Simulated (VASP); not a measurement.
Set up this calculation in VASP 6.6.1, as the native input.

```
Task                   : single point
Functional             : PBEsol
Potentials or basis    : VASP PAW PBE potentials, release 64 (Li_sv, Br)
Cutoff                 : 750 eV
k mesh                 : 8 × 8 × 8
Occupations            : gaussian, width 0.05 eV
Spin                   : no spin polarisation
Dipole correction      : no
Further INCAR settings : ALGO = Normal; EDIFF = 1e-06; NBANDS = 12
```

The structure of LiBr lies in POSCAR:

```
LiBr
1.0
    0.0000000000      2.6319528451      2.6319528451
    2.6319528451      0.0000000000      2.6319528451
    2.6319528451      2.6319528451      0.0000000000
Li Br
1 1
Direct
    0.0000000000      0.0000000000      0.0000000000
    0.5000000000      0.5000000000      0.5000000000
```

One way to write it, as run:

INCAR

```
SYSTEM = LiBr
ALGO = Normal
EDIFF = 1E-6
ENCUT = 750
GGA = PS
GGA_COMPAT = .False.
ISIF = 2
ISMEAR = 0
LASPH = .True.
LCHARG = .False.
LREAL = .False.
LWAVE = .False.
NBANDS = 12
NELM = 120
PREC = Accurate
SIGMA = 0.05
```

KPOINTS

```
k-points
0
Gamma
  8 8 8
  0 0 0
```

Potentials or basis: VASP PAW PBE potentials, release 64 (Li_sv, Br).

Launch:

```sh
$ cat potpaw_PBE.64/Li_sv/POTCAR potpaw_PBE.64/Br/POTCAR > POTCAR
$ mpirun -np 1 vasp_std > vasp.out
```

It gave:

```json
{"Pressure": "2.8 GPa", "Band gap on the k mesh": "5.40 eV"}
```

Caveat: the PAW data sets were made with another functional, which shifts forces and pressure a little.

Run time: 11 s on 1 thread of Intel(R) Xeon(R) Platinum 8488C (Sapphire Rapids), on a shared host, peak memory 0.2 GiB.
